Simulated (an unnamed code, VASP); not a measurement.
## PtSeO in VASP and in the unnamed code

```
CELL_PARAMETERS angstrom
3.43791 0.00000 0.00000
-1.71896 2.97732 0.00000
0.00000 0.00000 29.29638
ATOMIC_POSITIONS crystal
Pt 0.00000 0.00000 0.31146
O 0.33333 0.66667 0.34347
Se 0.66667 0.33333 0.26669
```

Alike in both runs: task single point; functional r2SCAN; k mesh 12 × 12 × 1; no spin polarisation.

```csv
,VASP,unnamed code
version,VASP 6.6.1,unnamed code
potentials or method,"VASP PAW PBE potentials, release 64 (Pt, O, Se)","plane waves, PAW"
plane-wave cutoff (eV),520,500
occupations,"gaussian, width 0.01 eV",fixed
valence electrons in the cell,22,40
```

```tsv
	VASP	unnamed code	unnamed code less VASP
gap on the k mesh at the Fermi level (eV)	1.00	1.02	+0.021
rms of the force components (eV/Å)	0.020	0.000	-0.0202
```

VASP's potentials were made for PBE, not for r2SCAN. Atom by atom the forces differ by 0.020 eV/Å (rms over components). VASP's potentials hold 22 valence electrons a cell and the unnamed code's 40, so a difference there can come from the potentials and not from the codes.

Spin-orbit coupling is off throughout.

Run times:

- unnamed code: 25 s of wall time on 2 threads of an Arm Neoverse V1, started by `dft run input.yaml --threads 2 --pin off --max-ram 2764MiB --backend cpu --events-out ev --progress --plain --runs-dir out`.

Each time is that of a single run on a host shared with other jobs, which can slow it. A run may also have computed things that aren't shown. The unnamed code was a development build.
